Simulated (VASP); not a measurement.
# AlCu in VASP: notebook, part 2 of 3

VASP 6.6.1. Earlier steps stand in the parts before.

## (3) Single point, PBEsol (strained and its atoms moved)

File INCAR:

```
SYSTEM = AlCu
PREC = Accurate
ENCUT = 520
EDIFF = 1E-7
ISMEAR = 0
SIGMA = 0.1
LREAL = .FALSE.
LASPH = .TRUE.
NELM = 100
ALGO = Normal
ISIF = 2
LWAVE = .FALSE.
LCHARG = .FALSE.
GGA = PS
NBANDS = 14
```

File KPOINTS:

```
regular mesh
0
G
  14 14 14
  0 0 0
```

File POSCAR:

```
AlCu
1.0
    2.9810227005      0.0000000000      0.0000000000
    0.0000000000      2.9810227005      0.0000000000
    0.0000000000      0.0000000000      2.9810227005
Al Cu
1 1
Direct
    0.0000000000      0.0000000000      0.0000000000
    0.5000000000      0.5000000000      0.5000000000
```

Potentials or basis: VASP PAW PBE potentials, release 64 (Al, Cu).

On the command line:

```
> cat potpaw_PBE.64/Al/POTCAR potpaw_PBE.64/Cu/POTCAR > POTCAR
> mpirun -np 1 vasp_std > vasp.out
```

OUTCAR:

```text
SYSTEM = AlCu
   PREC = Accurate
   ENCUT = 520
   EDIFF = 1E-7
   ISMEAR = 0
   LREAL = .FALSE.
   LASPH = .TRUE.
   NELM = 100
   ISIF = 2
   GGA = PS

 ion  position               nearest neighbor table
   1  0.000  0.000  0.000-   2 2.58   2 2.58   2 2.58   2 2.58   2 2.58   2 2.58   2 2.58   2 2.58

   2  0.500  0.500  0.500-   1 2.58   1 2.58   1 2.58   1 2.58   1 2.58   1 2.58   1 2.58   1 2.58

  LATTYP: Found a simple cubic cell.
 ALAT       =     2.9810227005

  Lattice vectors:

 A1 = (   2.9810227005,   0.0000000000,   0.0000000000)
 A2 = (   0.0000000000,   2.9810227005,   0.0000000000)
 A3 = (   0.0000000000,   0.0000000000,   2.9810227005)

Analysis of symmetry for initial positions (statically):
=====================================================================
 Subroutine PRICEL returns:
 Original cell was already a primitive cell.

 Routine SETGRP: Setting up the symmetry group for a
 simple cubic supercell.

 Subroutine GETGRP returns: Found 48 space group operations
 (whereof 48 operations were pure point group operations)
 out of a pool of 48 trial point group operations.

The static configuration has the point symmetry O_h .

Analysis of symmetry for dynamics (positions and initial velocities):
=====================================================================
 Subroutine PRICEL returns:
 Original cell was already a primitive cell.

 Routine SETGRP: Setting up the symmetry group for a
 simple cubic supercell.

 Subroutine GETGRP returns: Found 48 space group operations
 (whereof 48 operations were pure point group operations)
 out of a pool of 48 trial point group operations.

The dynamic configuration has the point symmetry O_h .

 Subroutine INISYM returns: Found 48 space group operations
 (whereof 48 operations are pure point group operations),
 and found     1 'primitive' translations

----------------------------------------------------------------------------------------

                                     Primitive cell

  volume of cell :      26.4908

  direct lattice vectors                    reciprocal lattice vectors
     2.981022701  0.000000000  0.000000000     0.335455346  0.000000000  0.000000000
     0.000000000  2.981022701  0.000000000     0.000000000  0.335455346  0.000000000
     0.000000000  0.000000000  2.981022701     0.000000000  0.000000000  0.335455346

  length of vectors
     2.981022701  2.981022701  2.981022701     0.335455346  0.335455346  0.335455346

  position of ions in fractional coordinates (direct lattice)
     0.000000000  0.000000000  0.000000000
     0.500000000  0.500000000  0.500000000

  ion indices of the primitive-cell ions
   primitive index   ion index
                 1           1
                 2           2

----------------------------------------------------------------------------------------

 KPOINTS: regular mesh

Automatic generation of k-mesh.
 Grid dimensions read from file:
 generate k-points for:   14   14   14

 Generating k-lattice:

  Cartesian coordinates                     Fractional coordinates (reciprocal lattice)
     0.023961096  0.000000000  0.000000000     0.071428571  0.000000000  0.000000000
     0.000000000  0.023961096  0.000000000     0.000000000  0.071428571  0.000000000
     0.000000000  0.000000000  0.023961096     0.000000000  0.000000000  0.071428571

  Length of vectors
     0.023961096  0.023961096  0.023961096

  Shift w.r.t. Gamma in fractional coordinates (k-lattice)
     0.000000000  0.000000000  0.000000000

 Subroutine IBZKPT returns following result:
 ===========================================

 Found    120 irreducible k-points:

 Following reciprocal coordinates:
            Coordinates               Weight
  0.000000  0.000000  0.000000      1.000000
  0.071429  0.000000  0.000000      6.000000
  0.142857  0.000000  0.000000      6.000000
  0.214286  0.000000  0.000000      6.000000
  0.285714  0.000000  0.000000      6.000000
  0.357143  0.000000  0.000000      6.000000
[... 16 lines left out ...]
  0.285714  0.214286  0.000000     24.000000
  0.357143  0.214286  0.000000     24.000000
 [... further k-points ...]
   k-points           NKPTS =    120   k-points in BZ     NKDIM =    120   number of bands    NBANDS=     14
   number of dos      NEDOS =    301   number of ions     NIONS =      2
   total plane-waves  NPLWV =  13824
   dimension x,y,z NGX =    24 NGY =   24 NGZ =   24
   dimension x,y,z NGXF=    48 NGYF=   48 NGZF=   48
   ions per type =               1   1
   NGX,Y,Z   is equivalent  to a cutoff of  13.38, 13.38, 13.38 a.u.
   NGXF,Y,Z  is equivalent  to a cutoff of  26.77, 26.77, 26.77 a.u.
 SYSTEM =  AlCu
   PREC   = accura    normal or accurate (medium, high low for compatibility)
   ISTART =      0    job   : 0-new  1-cont  2-samecut
   ICHARG =      2    charge: 1-file 2-atom 10-const
   ISPIN  =      1    spin polarized calculation?
   LNONCOLLINEAR =      F non collinear calculations
   LSORBIT =      F    spin-orbit coupling
   LASPH  =      T    aspherical Exc in radial PAW
   ENCUT  =  520.0 eV  38.22 Ry    6.18 a.u.   5.54  5.54  5.54*2*pi/ulx,y,z
   NELM   =    100;   NELMIN=  2; NELMDL= -5     # of ELM steps
   EDIFF  = 0.1E-06   stopping-criterion for ELM
   LREAL  =      F    real-space projection
   EDIFFG = 0.1E-05   stopping-criterion for IOM
   NSW    =      0    number of steps for IOM
   IBRION =     -1    ionic relax: 0-MD 1-quasi-New 2-CG
   NFREE  =      0    steps in history (QN), initial steepest desc. (CG)
   ISIF   =      2    stress and relaxation
   ISYM   =      2    0-nonsym 1-usesym 2-fastsym
   POTIM  = 0.5000    time-step for ionic-motion
   TEBEG  =    0.0;   TEEND  =   0.0 temperature during run
   PSTRESS=    0.0 pullay stress
   NELECT =      14.0000    total number of electrons
   NUPDOWN=      -1.0000    fix difference up-down
   EMIN   =  10.00;   EMAX   =-10.00  energy-range for DOS
   EFERMI =   0.00;   METHOD = LEGACY
   ISMEAR =     0;   SIGMA  =   0.10  broadening in eV -4-tet -1-fermi 0-gaus
   EFERMI_NEDOS =   21; number of points for ismear=-14 and -15
   IALGO  =     38    algorithm
   IMIX   =      4    mixing-type and parameters
     AMIX     =   0.40;   BMIX     =  1.00
     AMIX_MAG =   1.60;   BMIX_MAG =  1.00
  volume/ion in A,a.u.               =      13.25        89.38
  Fermi-wavevector in a.u.,A,eV,Ry     =   1.323586  2.501215 23.835780  1.751880
  Thomas-Fermi vector in A             =   2.453183
   LORBIT       =      0    0 simple, 1 ext, 2 COOP (PROOUT), +10 PAW based schemes
   GGA     = PS    functional components
   LHFCALC =     F    Hartree Fock is set to
   AEXX    =    0.0000 exact exchange contribution
   IVDW    =     0    specifies the selected vdW correction
   LEPSILON=     F    determine dielectric tensor
   LRPA    =     F    only Hartree local field effects (RPA)
 non-spin polarized calculation
 Gauss-broadening in eV      SIGMA  =   0.10
  energy-cutoff  :      520.00
  volume of cell :       26.49
 maximum number of plane-waves:       739
 NGX is ok and might be reduce to    24
   NGX = 11   NGY = 11   NGZ = 11

 number of electron      14.0000023 magnetization

 Free energy of the ion-electron system (eV)
  ---------------------------------------------------
  ext. energy  EPLUGINS =         0.00000000
  ---------------------------------------------------
  free energy    TOTEN  =        -8.70284808 eV

  energy without entropy =       -8.69947696  energy(sigma->0) =       -8.70116252

 E-fermi :   9.1563     XC(G=0): -11.6870

 val. band max:        9.1331417953   @ k =   0.3571   0.3571   0.1429
 cond. band min:       9.1978452811   @ k =   0.5000   0.5000   0.1429
 fundamental gap:      0.0647034858
 Fermi energy:         9.1563409763

 k-point     1 :       0.0000    0.0000    0.0000
  band No.  band energies     occupation
      1      -2.4438      2.00000
      2       4.1927      2.00000
      3       4.1927      2.00000
      4       5.2295      2.00000
      5       5.2295      2.00000
      6       5.2295      2.00000
      7      13.0374      0.00000
      8      13.0374      0.00000
      9      13.0374      0.00000
     10      15.5076      0.00000
     11      15.5076      0.00000
     12      19.3986      0.00000
     13      27.6880      0.00000
     14      27.6880      0.00000
[... 375 lines left out ...]
 k-point    24 :       0.3571    0.2143    0.0000
  band No.  band energies     occupation
      1       0.3919      2.00000
      2       3.7001      2.00000
      3       4.5099      2.00000
      4       4.8163      2.00000
      5       4.9001      2.00000
      6       5.1122      2.00000
      7       6.8412      2.00000
      8      10.9380      0.00000
      9      15.1425      0.00000
     10      16.2766      0.00000
     11      18.6905      0.00000
     12      20.7545      0.00000
     13      22.8804      0.00000
     14      24.3639      0.00000

 [... further k-points ...]
[... 5 lines left out ...]
  --------------------------------------------------------------------------------------
  -------------------------------------------------------------------------------------
  Total       -0.4376492     -0.4376492     -0.4376492      0.0000000      0.0000000      0.0000000
  in kB      -26.4692019    -26.4692019    -26.4692019      0.0000000      0.0000000      0.0000000
  external PRESSURE =     -26.4692019 kB  Pullay stress =       0.0000000 kB

 VOLUME and BASIS-vectors are now :
 -----------------------------------------------------------------------------
  energy-cutoff  :      520.00
  volume of cell :       26.49
      direct lattice vectors                 reciprocal lattice vectors
     2.981022701  0.000000000  0.000000000     0.335455346  0.000000000  0.000000000
     0.000000000  2.981022701  0.000000000     0.000000000  0.335455346  0.000000000
     0.000000000  0.000000000  2.981022701     0.000000000  0.000000000  0.335455346

 POSITION                                       TOTAL-FORCE (eV/Angst)
 -----------------------------------------------------------------------------------
      0.00000      0.00000      0.00000         0.000000      0.000000      0.000000
      1.49051      1.49051      1.49051         0.000000      0.000000      0.000000
 -----------------------------------------------------------------------------------
    total drift:                                0.000000      0.000000     -0.000000

  FREE ENERGIE OF THE ION-ELECTRON SYSTEM (eV)
  ---------------------------------------------------
  free  energy   TOTEN  =        -8.7028480800 eV

  energy  without entropy=       -8.6994769581  energy(sigma->0) =       -8.70116252
```

It took 27 s on 1 thread of AMD EPYC 9R45 (Zen 5), shared host; peak memory 0.14 GiB.

What came out:

```yaml
Free_energy: -8.7028 eV
Pressure: -2.6 GPa
Band_gap_on_the_k_mesh: zero (band 7 reaches 13.04 eV, above the bottom of band 8 at 8.31 eV)
```

Levels at points of the mesh, in eV from the Fermi level:
```csv
k point,band 3,band 4,band 5,band 6,band 7,band 8,band 9,band 10,band 11,band 12
"(0.00, 0.00, 0.00)",-4.96,-3.93,-3.93,-3.93,3.88,3.88,3.88,6.35,6.35,10.24
"(0.50, 0.00, 0.00)",-4.69,-4.37,-4.37,-3.87,-3.17,7.23,8.12,8.12,8.63,8.63
"(0.50, 0.50, 0.00)",-4.26,-4.26,-3.76,-3.76,-3.54,-0.84,-0.08,10.27,12.94,12.94
"(0.50, 0.50, 0.50)",-5.51,-3.52,-3.52,0.72,0.72,0.72,1.95,2.24,2.24,2.24
```

Caveat: the cell differs from its parent crystal (strained and its atoms moved); the PAW data sets were made with another functional, which shifts forces and pressure a little.

(Continued in part 3 of 3.)
